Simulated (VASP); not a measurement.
# HfSiO4 (P4/mmm) in VASP: a series of runs

Runs on HfSiO4. Level: PBE. Tasks: single point, relaxation of cell and atoms.

Everything below comes from runs of VASP 6.6.1. Logs are shortened: lines on timing, memory, paths and dates and some standing lists are left out, and cuts for length are marked.

## 1. The cell of the first run

The structure is tetragonal, space group P4/mmm (No. 123). The conventional cell has a = 4.894 Å, b = 4.894 Å, c = 2.629 Å, α = 90.00°, β = 90.00°, γ = 90.00°. Hf (site symmetry 4/mmm) has 2 Hf at 2.63 Å and 8 O at 2.64 Å within 3.5 Å. Si (site symmetry 4/mmm) has 8 O at 1.96 Å and 2 Si at 2.63 Å within 2.7 Å. O (site symmetry m2m) has 2 Si at 1.96 Å and 5 O at 1.97 to 2.63 Å and 2 Hf at 2.64 Å within 2.7 Å.

The cell was generated, and may not be a known phase.

## 2. Single point, PBE

Input file INCAR:

```
SYSTEM = HfSiO4
PREC = Accurate
ENCUT = 520
EDIFF = 1E-6
ISMEAR = 0
SIGMA = 0.1
LREAL = .FALSE.
LASPH = .TRUE.
NELM = 80
ALGO = Normal
ISIF = 2
LWAVE = .FALSE.
LCHARG = .FALSE.
GGA = PE
NBANDS = 28
```

Input file KPOINTS:

```
Automatic mesh
0
G
  8 8 14
  0 0 0
```

Input file POSCAR:

```
HfSiO4
1.0
    4.8942945477      0.0000000000      0.0000000000
    0.0000000000      4.8942945477      0.0000000000
    0.0000000000      0.0000000000      2.6291803874
Hf Si O
1 1 4
Direct
    0.5000000000      0.5000000000      0.0000000000
    0.0000000000      0.0000000000      0.5000000000
    0.2983996390      0.0000000000      0.0000000000
    0.7016003610      0.0000000000      0.0000000000
    0.0000000000      0.2983996390      0.0000000000
    0.0000000000      0.7016003610      0.0000000000
```

Potentials or basis: VASP PAW PBE potentials, release 64 (Hf_pv, Si, O).

Started as:

```bash
cat potpaw_PBE.64/Hf_pv/POTCAR potpaw_PBE.64/Si/POTCAR potpaw_PBE.64/O/POTCAR > POTCAR
mpirun -np 1 vasp_std > vasp.out
```

OUTCAR:

```text
SYSTEM = HfSiO4
   PREC = Accurate
   ENCUT = 520
   EDIFF = 1E-6
   ISMEAR = 0
   LREAL = .FALSE.
   LASPH = .TRUE.
   NELM = 80
   ISIF = 2
   GGA = PE

 ion  position               nearest neighbor table
   1  0.500  0.500  0.000-   3 2.64   4 2.64   5 2.64   6 2.64   3 2.64   4 2.64   5 2.64   6 2.64

   2  0.000  0.000  0.500-   3 1.96   4 1.96   5 1.96   6 1.96   3 1.96   4 1.96   5 1.96   6 1.96

   3  0.298  0.000  0.000-   2 1.96   2 1.96   1 2.64   1 2.64
   4  0.702  0.000  0.000-   2 1.96   2 1.96   1 2.64   1 2.64
   5  0.000  0.298  0.000-   2 1.96   2 1.96   1 2.64   1 2.64
   6  0.000  0.702  0.000-   2 1.96   2 1.96   1 2.64   1 2.64

  LATTYP: Found a simple tetragonal cell.
 ALAT       =     4.8942945477
 C/A-ratio  =     0.5371929216

  Lattice vectors:

 A1 = (   4.8942945477,   0.0000000000,   0.0000000000)
 A2 = (   0.0000000000,   4.8942945477,   0.0000000000)
 A3 = (   0.0000000000,   0.0000000000,   2.6291803874)

Analysis of symmetry for initial positions (statically):
=====================================================================
 Subroutine PRICEL returns:
 Original cell was already a primitive cell.

 Routine SETGRP: Setting up the symmetry group for a
 simple tetragonal supercell.

 Subroutine GETGRP returns: Found 16 space group operations
 (whereof 16 operations were pure point group operations)
 out of a pool of 16 trial point group operations.

The static configuration has the point symmetry D_4h.

Analysis of symmetry for dynamics (positions and initial velocities):
=====================================================================
 Subroutine PRICEL returns:
 Original cell was already a primitive cell.

 Routine SETGRP: Setting up the symmetry group for a
 simple tetragonal supercell.

 Subroutine GETGRP returns: Found 16 space group operations
 (whereof 16 operations were pure point group operations)
 out of a pool of 16 trial point group operations.

The dynamic configuration has the point symmetry D_4h.

 Subroutine INISYM returns: Found 16 space group operations
 (whereof 16 operations are pure point group operations),
 and found     1 'primitive' translations

----------------------------------------------------------------------------------------

                                     Primitive cell

  volume of cell :      62.9797

  direct lattice vectors                    reciprocal lattice vectors
     4.894294548  0.000000000  0.000000000     0.204319538  0.000000000  0.000000000
     0.000000000  4.894294548  0.000000000     0.000000000  0.204319538  0.000000000
     0.000000000  0.000000000  2.629180387     0.000000000  0.000000000  0.380346668

  length of vectors
     4.894294548  4.894294548  2.629180387     0.204319538  0.204319538  0.380346668

  position of ions in fractional coordinates (direct lattice)
     0.500000000  0.500000000  0.000000000
     0.000000000  0.000000000  0.500000000
     0.298399639  0.000000000  0.000000000
     0.701600361  0.000000000  0.000000000
     0.000000000  0.298399639  0.000000000
     0.000000000  0.701600361  0.000000000

  ion indices of the primitive-cell ions
   primitive index   ion index
                 1           1
                 2           2
                 3           3
                 4           4
                 5           5
                 6           6

----------------------------------------------------------------------------------------

 KPOINTS: Automatic mesh

Automatic generation of k-mesh.
 Grid dimensions read from file:
 generate k-points for:    8    8   14

 Generating k-lattice:

  Cartesian coordinates                     Fractional coordinates (reciprocal lattice)
     0.025539942  0.000000000  0.000000000     0.125000000  0.000000000  0.000000000
     0.000000000  0.025539942  0.000000000     0.000000000  0.125000000  0.000000000
     0.000000000  0.000000000  0.027167619     0.000000000  0.000000000  0.071428571

  Length of vectors
     0.025539942  0.025539942  0.027167619

  Shift w.r.t. Gamma in fractional coordinates (k-lattice)
     0.000000000  0.000000000  0.000000000

 Subroutine IBZKPT returns following result:
 ===========================================

 Found    120 irreducible k-points:

 Following reciprocal coordinates:
            Coordinates               Weight
  0.000000  0.000000  0.000000      1.000000
  0.125000  0.000000  0.000000      4.000000
  0.250000  0.000000  0.000000      4.000000
  0.375000  0.000000  0.000000      4.000000
  0.500000  0.000000  0.000000      2.000000
  0.125000  0.125000  0.000000      4.000000
[... 16 lines left out ...]
  0.375000  0.125000  0.071429     16.000000
  0.500000  0.125000  0.071429      8.000000
 [... further k-points ...]
   k-points           NKPTS =    120   k-points in BZ     NKDIM =    120   number of bands    NBANDS=     28
   number of dos      NEDOS =    301   number of ions     NIONS =      6
   total plane-waves  NPLWV =  25920
   dimension x,y,z NGX =    36 NGY =   36 NGZ =   20
   dimension x,y,z NGXF=    72 NGYF=   72 NGZF=   40
   ions per type =               1   1   4
   NGX,Y,Z   is equivalent  to a cutoff of  12.23, 12.23, 12.65 a.u.
   NGXF,Y,Z  is equivalent  to a cutoff of  24.46, 24.46, 25.29 a.u.
 SYSTEM =  HfSiO4
   PREC   = accura    normal or accurate (medium, high low for compatibility)
   ISTART =      0    job   : 0-new  1-cont  2-samecut
   ICHARG =      2    charge: 1-file 2-atom 10-const
   ISPIN  =      1    spin polarized calculation?
   LNONCOLLINEAR =      F non collinear calculations
   LSORBIT =      F    spin-orbit coupling
   LASPH  =      T    aspherical Exc in radial PAW
   ENCUT  =  520.0 eV  38.22 Ry    6.18 a.u.   9.10  9.10  4.89*2*pi/ulx,y,z
   NELM   =     80;   NELMIN=  2; NELMDL= -5     # of ELM steps
   EDIFF  = 0.1E-05   stopping-criterion for ELM
   LREAL  =      F    real-space projection
   EDIFFG = 0.1E-04   stopping-criterion for IOM
   NSW    =      0    number of steps for IOM
   IBRION =     -1    ionic relax: 0-MD 1-quasi-New 2-CG
   NFREE  =      0    steps in history (QN), initial steepest desc. (CG)
   ISIF   =      2    stress and relaxation
   ISYM   =      2    0-nonsym 1-usesym 2-fastsym
   POTIM  = 0.5000    time-step for ionic-motion
   TEBEG  =    0.0;   TEEND  =   0.0 temperature during run
   PSTRESS=    0.0 pullay stress
   NELECT =      38.0000    total number of electrons
   NUPDOWN=      -1.0000    fix difference up-down
   EMIN   =  10.00;   EMAX   =-10.00  energy-range for DOS
   EFERMI =   0.00;   METHOD = LEGACY
   ISMEAR =     0;   SIGMA  =   0.10  broadening in eV -4-tet -1-fermi 0-gaus
   EFERMI_NEDOS =   21; number of points for ismear=-14 and -15
   IALGO  =     38    algorithm
   IMIX   =      4    mixing-type and parameters
     AMIX     =   0.40;   BMIX     =  1.00
     AMIX_MAG =   1.60;   BMIX_MAG =  1.00
  volume/ion in A,a.u.               =      10.50        70.83
  Fermi-wavevector in a.u.,A,eV,Ry     =   1.383362  2.614175 26.037338  1.913690
  Thomas-Fermi vector in A             =   2.507967
   LORBIT       =      0    0 simple, 1 ext, 2 COOP (PROOUT), +10 PAW based schemes
   GGA     = PE    functional components
   LHFCALC =     F    Hartree Fock is set to
   AEXX    =    0.0000 exact exchange contribution
   IVDW    =     0    specifies the selected vdW correction
   LEPSILON=     F    determine dielectric tensor
   LRPA    =     F    only Hartree local field effects (RPA)
 non-spin polarized calculation
 Gauss-broadening in eV      SIGMA  =   0.10
  energy-cutoff  :      520.00
  volume of cell :       62.98
 maximum number of plane-waves:      1720
   NGX = 19   NGY = 19   NGZ =  9

 number of electron      38.0000000 magnetization

 Free energy of the ion-electron system (eV)
  ---------------------------------------------------
  ext. energy  EPLUGINS =         0.00000000
  ---------------------------------------------------
  free energy    TOTEN  =       -38.57097765 eV

  energy without entropy =      -38.55491223  energy(sigma->0) =      -38.56294494

 E-fermi :   5.9293     XC(G=0): -11.5922

 val. band max:        5.9234422416   @ k =   0.5000   0.3750   0.2143
 cond. band min:       5.9293743450   @ k =   0.2500   0.0000   0.3571
 fundamental gap:      0.0059321034
 Fermi energy:         5.9292589986

 k-point     1 :       0.0000    0.0000    0.0000
  band No.  band energies     occupation
      1     -25.3477      2.00000
      2     -25.3477      2.00000
      3     -24.2399      2.00000
      4     -16.0791      2.00000
      5     -12.4709      2.00000
      6     -12.4709      2.00000
[... 20 lines left out ...]
     27      13.2748      0.00000
     28      13.2748      0.00000

 k-point     2 :       0.1250    0.0000    0.0000
  band No.  band energies     occupation
      1     -25.3496      2.00000
      2     -25.3474      2.00000
      3     -24.2399      2.00000
      4     -16.0324      2.00000
      5     -12.8385      2.00000
      6     -12.4752      2.00000
[... 20 lines left out ...]
     27      13.2112      0.00000
     28      13.3590      0.00000

 k-point     3 :       0.2500    0.0000    0.0000
  band No.  band energies     occupation
      1     -25.3544      2.00000
      2     -25.3469      2.00000
      3     -24.2399      2.00000
      4     -15.9068      2.00000
      5     -13.3119      2.00000
      6     -12.4854      2.00000
[... 20 lines left out ...]
     27      13.1182      0.00000
     28      13.5877      0.00000

 k-point     4 :       0.3750    0.0000    0.0000
  band No.  band energies     occupation
      1     -25.3591      2.00000
      2     -25.3463      2.00000
      3     -24.2398      2.00000
      4     -15.7550      2.00000
      5     -13.6908      2.00000
      6     -12.4955      2.00000
[... 578 lines left out ...]
     27      13.5913      0.00000
     28      14.1941      0.00000

 k-point    23 :       0.3750    0.1250    0.0714
  band No.  band energies     occupation
      1     -25.3464      2.00000
      2     -25.3360      2.00000
      3     -24.3532      2.00000
      4     -15.6612      2.00000
      5     -13.6376      2.00000
      6     -12.7030      2.00000
[... 20 lines left out ...]
     27      13.5609      0.00000
     28      14.1568      0.00000

 k-point    24 :       0.5000    0.1250    0.0714
  band No.  band energies     occupation
      1     -25.3484      2.00000
      2     -25.3358      2.00000
      3     -24.3532      2.00000
      4     -15.5873      2.00000
      5     -13.7883      2.00000
      6     -12.7039      2.00000
[... 20 lines left out ...]
     27      13.6796      0.00000
     28      13.8463      0.00000

 [... further k-points ...]

------------------------ aborting loop because EDIFF is reached ----------------------------------------

  FORCE on cell =-STRESS in cart. coord.  units (eV):
  Direction    XX          YY          ZZ          XY          YZ          ZX
  --------------------------------------------------------------------------------------
  -------------------------------------------------------------------------------------
  Total       -0.2404004     -0.2404004      0.0792194      0.0000000      0.0000000      0.0000000
  in kB       -6.1156859     -6.1156859      2.0153077      0.0000000      0.0000000      0.0000000
  external PRESSURE =      -3.4053547 kB  Pullay stress =       0.0000000 kB

 VOLUME and BASIS-vectors are now :
 -----------------------------------------------------------------------------
  energy-cutoff  :      520.00
  volume of cell :       62.98
      direct lattice vectors                 reciprocal lattice vectors
     4.894294548  0.000000000  0.000000000     0.204319538  0.000000000  0.000000000
     0.000000000  4.894294548  0.000000000     0.000000000  0.204319538  0.000000000
     0.000000000  0.000000000  2.629180387     0.000000000  0.000000000  0.380346668

 POSITION                                       TOTAL-FORCE (eV/Angst)
 -----------------------------------------------------------------------------------
      2.44715      2.44715      0.00000         0.000000      0.000000     -0.000000
      0.00000      0.00000      1.31459         0.000000      0.000000     -0.000000
      1.46046      0.00000      0.00000         0.065596      0.000000      0.000000
      3.43384      0.00000      0.00000        -0.065596      0.000000     -0.000000
      0.00000      1.46046      0.00000        -0.000000      0.065596     -0.000000
      0.00000      3.43384      0.00000         0.000000     -0.065596      0.000000
 -----------------------------------------------------------------------------------
    total drift:                                0.000000      0.000000     -0.000000

  FREE ENERGIE OF THE ION-ELECTRON SYSTEM (eV)
  ---------------------------------------------------
  free  energy   TOTEN  =       -38.5709776537 eV

  energy  without entropy=      -38.5549122327  energy(sigma->0) =      -38.56294494
```

Wall time 4.2 min (1 thread of Intel Xeon 8259CL, shared host); peak memory 0.31 GiB.

Results:

```
Free energy            : -38.5710 eV
Pressure               : -0.3 GPa
Largest force          : 0.066 eV/Å
Band gap on the k mesh : zero (bands 19 and 20 overlap by 1.90 eV)
```

Forces on the atoms (eV/Å):
```
Hf   0.000  0.000  0.000
Si   0.000  0.000  0.000
O    0.066  0.000  0.000
O   -0.066  0.000  0.000
O    0.000  0.066  0.000
O    0.000 -0.066  0.000
```

Stress tensor (GPa, compression positive):
```
-0.61  0.00  0.00
 0.00 -0.61  0.00
 0.00  0.00  0.20
```

Caveat: spin-orbit coupling is left out, which moves the levels of the heavy elements.

(Continued in part 2 of 2.)
